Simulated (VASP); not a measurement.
# Os (Fm-3m) in VASP: notebook

The runs below take Os through single point, with LDA.

Everything below comes from runs of VASP 6.6.1. Logs are shortened: lines on timing, memory, paths and dates and some standing lists are left out, and cuts for length are marked.

## Step 1: The cell of the first run

Symmetry: Fm-3m, No. 225, cubic system. The conventional cell has a = 3.774 Å, b = 3.774 Å, c = 3.774 Å, α = 90.00°, β = 90.00°, γ = 90.00°. Within 3.5 Å of Os (site symmetry m-3m) lie 12 Os at 2.67 Å.

This isn't the form of Os at room conditions, which is hcp.

## Step 2: Single point, LDA

The input, INCAR:

```
SYSTEM = Os
PREC = Accurate ; ENCUT = 600
EDIFF = 1E-6 ; ISMEAR = -1
SIGMA = 0.05 ; LREAL = .False.
LASPH = .True. ; NELM = 120
ALGO = Normal ; ISIF = 2
LWAVE = .False. ; LCHARG = .False.
NBANDS = 10 ; GGA_COMPAT = .False.
```

The input, KPOINTS:

```
regular mesh
0
Gamma
  9 9 9
  0 0 0
```

The input, POSCAR:

```
Os
1.0
    0.0000000000      1.8871937833      1.8871937833
    1.8871937833      0.0000000000      1.8871937833
    1.8871937833      1.8871937833      0.0000000000
Os
1
Direct
    0.0000000000      0.0000000000      0.0000000000
```

Potentials or basis: VASP PAW LDA potentials, release 64 (Os).

On the command line:

```console
$ cat potpaw_LDA.64/Os/POTCAR > POTCAR
$ mpirun -np 1 vasp_std > vasp.out
```

OUTCAR:

```text
SYSTEM = Os
   PREC = Accurate
   ENCUT = 600
   EDIFF = 1E-6
   ISMEAR = -1
   LREAL = .False.
   LASPH = .True.
   NELM = 120
   ISIF = 2

 ion  position               nearest neighbor table
   1  0.000  0.000  0.000-

  LATTYP: Found a face centered cubic cell.
 ALAT       =     3.7743875666

  Lattice vectors:

 A1 = (   0.0000000000,   1.8871937833,   1.8871937833)
 A2 = (   1.8871937833,   0.0000000000,   1.8871937833)
 A3 = (   1.8871937833,   1.8871937833,   0.0000000000)

Analysis of symmetry for initial positions (statically):
=====================================================================
 Subroutine PRICEL returns:
 Original cell was already a primitive cell.

 Routine SETGRP: Setting up the symmetry group for a
 face centered cubic supercell.

 Subroutine GETGRP returns: Found 48 space group operations
 (whereof 48 operations were pure point group operations)
 out of a pool of 48 trial point group operations.

The static configuration has the point symmetry O_h .

Analysis of symmetry for dynamics (positions and initial velocities):
=====================================================================
 Subroutine PRICEL returns:
 Original cell was already a primitive cell.

 Routine SETGRP: Setting up the symmetry group for a
 face centered cubic supercell.

 Subroutine GETGRP returns: Found 48 space group operations
 (whereof 48 operations were pure point group operations)
 out of a pool of 48 trial point group operations.

The dynamic configuration has the point symmetry O_h .

 Subroutine INISYM returns: Found 48 space group operations
 (whereof 48 operations are pure point group operations),
 and found     1 'primitive' translations

----------------------------------------------------------------------------------------

                                     Primitive cell

  volume of cell :      13.4425

  direct lattice vectors                    reciprocal lattice vectors
     0.000000000  1.887193783  1.887193783    -0.264943645  0.264943645  0.264943645
     1.887193783  0.000000000  1.887193783     0.264943645 -0.264943645  0.264943645
     1.887193783  1.887193783  0.000000000     0.264943645  0.264943645 -0.264943645

  length of vectors
     2.668895043  2.668895043  2.668895043     0.458895854  0.458895854  0.458895854

  position of ions in fractional coordinates (direct lattice)
     0.000000000  0.000000000  0.000000000

  ion indices of the primitive-cell ions
   primitive index   ion index
                 1           1

----------------------------------------------------------------------------------------
[... 78 lines left out ...]
   POTIM  = 0.5000    time-step for ionic-motion
   TEBEG  =    0.0;   TEEND  =   0.0 temperature during run
   PSTRESS=    0.0 pullay stress
   NELECT =       8.0000    total number of electrons
   NUPDOWN=      -1.0000    fix difference up-down
   EMIN   =  10.00;   EMAX   =-10.00  energy-range for DOS
   EFERMI =   0.00;   METHOD = LEGACY
   ISMEAR =    -1;   SIGMA  =   0.05  broadening in eV -4-tet -1-fermi 0-gaus
   EFERMI_NEDOS =   21; number of points for ismear=-14 and -15
   IALGO  =     38    algorithm
   IMIX   =      4    mixing-type and parameters
     AMIX     =   0.40;   BMIX     =  1.00
     AMIX_MAG =   1.60;   BMIX_MAG =  1.00
  volume/ion in A,a.u.               =      13.44        90.71
  Fermi-wavevector in a.u.,A,eV,Ry     =   1.377035  2.602219 25.799715  1.896226
  Thomas-Fermi vector in A             =   2.502225
   LORBIT       =      0    0 simple, 1 ext, 2 COOP (PROOUT), +10 PAW based schemes
   GGA     = CA    functional components
   LHFCALC =     F    Hartree Fock is set to
   AEXX    =    0.0000 exact exchange contribution
   IVDW    =     0    specifies the selected vdW correction
   LEPSILON=     F    determine dielectric tensor
   LRPA    =     F    only Hartree local field effects (RPA)
 non-spin polarized calculation
  energy-cutoff  :      600.00
  volume of cell :       13.44
 maximum number of plane-waves:       459
 NGX is ok and might be reduce to    24

 number of electron       8.0000000 magnetization

 Free energy of the ion-electron system (eV)
  ---------------------------------------------------
  ext. energy  EPLUGINS =         0.00000000
  ---------------------------------------------------
  free energy    TOTEN  =       -12.51425821 eV

  energy without entropy =      -12.51047789  energy(sigma->0) =      -12.51236805

 E-fermi :  10.0648     XC(G=0): -14.4039

 val. band max:       10.0072325489   @ k =  -0.3333   0.4444   0.1111
 cond. band min:      10.1799368394   @ k =  -0.4444   0.3333   0.0000
 fundamental gap:      0.1727042905
 Fermi energy:        10.0647765489

 k-point     1 :       0.0000    0.0000    0.0000
  band No.  band energies     occupation
      1      -1.2154      2.00000
      2       6.6838      2.00000
      3       6.6838      2.00000
      4       6.6838      2.00000
      5       9.9536      1.80455
      6       9.9536      1.80455
      7      24.1733      0.00000
      8      30.2094      0.00000
      9      30.2094      0.00000
     10      30.2094      0.00000
[... 287 lines left out ...]
 k-point    24 :       0.4444    0.4444    0.0000
  band No.  band energies     occupation
      1       1.9946      2.00000
      2       2.6929      2.00000
      3      11.7347      0.00000
      4      12.4085      0.00000
      5      12.8488      0.00000
      6      12.8488      0.00000
      7      23.1075      0.00000
      8      23.1075      0.00000
      9      23.8939      0.00000
     10      32.7823      0.00000

 [... further k-points ...]

------------------------ aborting loop because EDIFF is reached ----------------------------------------

  FORCE on cell =-STRESS in cart. coord.  units (eV):
  Direction    XX          YY          ZZ          XY          YZ          ZX
  --------------------------------------------------------------------------------------
  -------------------------------------------------------------------------------------
  Total        0.9719188      0.9719188      0.9719188      0.0000000      0.0000000     -0.0000000
  in kB      115.8406744    115.8406744    115.8406744      0.0000000      0.0000000     -0.0000000
  external PRESSURE =     115.8406744 kB  Pullay stress =       0.0000000 kB

 VOLUME and BASIS-vectors are now :
 -----------------------------------------------------------------------------
  energy-cutoff  :      600.00
  volume of cell :       13.44
      direct lattice vectors                 reciprocal lattice vectors
     0.000000000  1.887193783  1.887193783    -0.264943645  0.264943645  0.264943645
     1.887193783  0.000000000  1.887193783     0.264943645 -0.264943645  0.264943645
     1.887193783  1.887193783  0.000000000     0.264943645  0.264943645 -0.264943645

 POSITION                                       TOTAL-FORCE (eV/Angst)
 -----------------------------------------------------------------------------------
      0.00000      0.00000      0.00000         0.000000      0.000000     -0.000000
 -----------------------------------------------------------------------------------
    total drift:                               -0.000000      0.000000     -0.000000

  FREE ENERGIE OF THE ION-ELECTRON SYSTEM (eV)
  ---------------------------------------------------
  free  energy   TOTEN  =       -12.5142582092 eV

  energy  without entropy=      -12.5104778919  energy(sigma->0) =      -12.51236805
```

stdout:

```text
POSCAR found type information on POSCAR Os
 POSCAR found :  1 types and       1 ions
 scaLAPACK will be used
 LDA part: xc-table for (Slater(with rela. corr.)+CA(PZ))
 , standard interpolation
 POSCAR, INCAR and KPOINTS ok, starting setup
 FFT: planning ... GRIDC
 FFT: planning ... GRID_SOFT
 FFT: planning ... GRID
 WAVECAR not read
 entering main loop
```

Run time: 9.6 s. Hardware: 1 thread of Intel Xeon 8259CL, shared host; peak memory 0.13 GiB.

Results:

```
Free energy            : -12.5143 eV
Pressure               : 11.6 GPa
Band gap on the k mesh : zero (bands 4 and 5 overlap by 3.83 eV)
```

Caveat: the cell stands under pressure; spin-orbit coupling is left out, which moves the levels of the heavy elements.

## Step 3: Single point, LDA

This run uses another cell than the first one, of 13.18 Å³/atom.

The input, INCAR:

```
SYSTEM = Os
  PREC = Accurate
  ENCUT = 600
  EDIFF = 1E-6
  ISMEAR = -1
  SIGMA = 0.05
  LREAL = .FALSE.
  LASPH = .TRUE.
  NELM = 120
  ALGO = Normal
  ISIF = 2
  LWAVE = .FALSE.
  LCHARG = .FALSE.
  GGA = CA
  NBANDS = 10
  GGA_COMPAT = .FALSE.
```

The input, KPOINTS:

```
Automatic mesh
0
G
  9 9 9
  0 0 0
```

The input, POSCAR:

```
Os
1.0
    0.0000000000      1.8748783163      1.8748783163
    1.8748783163      0.0000000000      1.8748783163
    1.8748783163      1.8748783163      0.0000000000
Os
1
Direct
    0.0000000000      0.0000000000      0.0000000000
```

Potentials or basis: VASP PAW LDA potentials, release 64 (Os).

On the command line:

```console
$ cat potpaw_LDA.64/Os/POTCAR > POTCAR
$ mpirun -np 1 vasp_std > vasp.out
```

OUTCAR:

```text
SYSTEM = Os
   PREC = Accurate
   ENCUT = 600
   EDIFF = 1E-6
   ISMEAR = -1
   LREAL = .FALSE.
   LASPH = .TRUE.
   NELM = 120
   ISIF = 2
   GGA = CA

 ion  position               nearest neighbor table
   1  0.000  0.000  0.000-

  LATTYP: Found a face centered cubic cell.
 ALAT       =     3.7497566326

  Lattice vectors:

 A1 = (   0.0000000000,   1.8748783163,   1.8748783163)
 A2 = (   1.8748783163,   0.0000000000,   1.8748783163)
[... 491 lines left out ...]
     10      33.4031      0.00000

 [... further k-points ...]

------------------------ aborting loop because EDIFF is reached ----------------------------------------

  FORCE on cell =-STRESS in cart. coord.  units (eV):
  Direction    XX          YY          ZZ          XY          YZ          ZX
  --------------------------------------------------------------------------------------
  -------------------------------------------------------------------------------------
  Total        1.8023399      1.8023399      1.8023399      0.0000000      0.0000000      0.0000000
  in kB      219.0776202    219.0776202    219.0776202      0.0000000      0.0000000      0.0000000
  external PRESSURE =     219.0776202 kB  Pullay stress =       0.0000000 kB

 VOLUME and BASIS-vectors are now :
 -----------------------------------------------------------------------------
  energy-cutoff  :      600.00
  volume of cell :       13.18
      direct lattice vectors                 reciprocal lattice vectors
     0.000000000  1.874878316  1.874878316    -0.266683974  0.266683974  0.266683974
     1.874878316  0.000000000  1.874878316     0.266683974 -0.266683974  0.266683974
     1.874878316  1.874878316  0.000000000     0.266683974  0.266683974 -0.266683974

 POSITION                                       TOTAL-FORCE (eV/Angst)
 -----------------------------------------------------------------------------------
      0.00000      0.00000      0.00000         0.000000     -0.000000      0.000000
 -----------------------------------------------------------------------------------
    total drift:                               -0.000000      0.000000     -0.000000

  FREE ENERGIE OF THE ION-ELECTRON SYSTEM (eV)
  ---------------------------------------------------
  free  energy   TOTEN  =       -12.4869487466 eV

  energy  without entropy=      -12.4833645790  energy(sigma->0) =      -12.48515666
```

stdout:

```text
POSCAR found type information on POSCAR Os
 POSCAR found :  1 types and       1 ions
 scaLAPACK will be used
 LDA part: xc-table for (Slater(with rela. corr.)+CA(PZ))
 , standard interpolation
 POSCAR, INCAR and KPOINTS ok, starting setup
 FFT: planning ... GRIDC
 FFT: planning ... GRID_SOFT
 FFT: planning ... GRID
 WAVECAR not read
 entering main loop
```

Run time: 7.8 s. Hardware: 1 thread of Intel Xeon 8259CL, shared host; peak memory 0.13 GiB.

What came out:

| Property | Result |
| --- | --- |
| Free energy | -12.4869 eV |
| Pressure | 21.9 GPa |
| Band gap on the k mesh | zero (bands 4 and 5 overlap by 3.95 eV) |

Caveat: the cell stands under pressure; spin-orbit coupling is left out, which moves the levels of the heavy elements.

## Step 4: Single point, LDA

This run uses another cell than the first one, of 13.73 Å³/atom.

The input, INCAR:

```
SYSTEM = Os
ALGO = Normal
EDIFF = 1E-6
ENCUT = 600
GGA_COMPAT = .FALSE.
ISIF = 2
ISMEAR = -1
LASPH = .TRUE.
LCHARG = .FALSE.
LREAL = .FALSE.
LWAVE = .FALSE.
NBANDS = 10
NELM = 120
PREC = Accurate
SIGMA = 0.05
```

The input, KPOINTS:

```
k-points
0
G
  9 9 9
  0 0 0
```

The input, POSCAR:

```
Os
1.0
    0.0000000000      1.9007391781      1.9007391781
    1.9007391781      0.0000000000      1.9007391781
    1.9007391781      1.9007391781      0.0000000000
Os
1
Direct
    0.0000000000      0.0000000000      0.0000000000
```

On the command line:

```console
$ cat potpaw_LDA.64/Os/POTCAR > POTCAR
$ mpirun -np 1 vasp_std > vasp.out
```

Run time: 8.1 s. Hardware: 1 thread of Intel Xeon 8259CL, shared host; peak memory 0.13 GiB.

It converged, with:

```
Free energy            : -12.5260 eV
Pressure               : 1.4 GPa
Band gap on the k mesh : zero (bands 4 and 5 overlap by 3.70 eV)
```

Levels at points of the mesh, in eV from the Fermi level:
```
           k point  band 1  band 2  band 3  band 4  band 5  band 6  band 7  band 8
(0.00, 0.00, 0.00)  -11.09   -3.28   -3.28   -3.28   -0.12   -0.12   14.13   20.03
```

Caveat: spin-orbit coupling is left out, which moves the levels of the heavy elements.

## Step 5: Overview

```tsv
cell	gap on the mesh (eV)	pressure (GPa)
a = 2.669 Å, angles 60.0°, 1 atom	none	11.6
a = 2.651 Å, angles 60.0°, 1 atom	none	21.9
a = 2.688 Å, angles 60.0°, 1 atom	none	1.4
```

Alike in all rows: task single point; level LDA; potentials or basis VASP PAW LDA potentials, release 64 (Os); no spin polarisation; k mesh 9 × 9 × 9; cutoff (eV) 600; smearing fermi-dirac 0.05 eV.

Caveats: spin-orbit coupling is left out, which moves the levels of the heavy elements; the cell stands under pressure (at least some runs).

Absolute energies hang on the potentials; compare differences alone.

The gap in the log of VASP goes by the Fermi energy; the results here count the filled bands.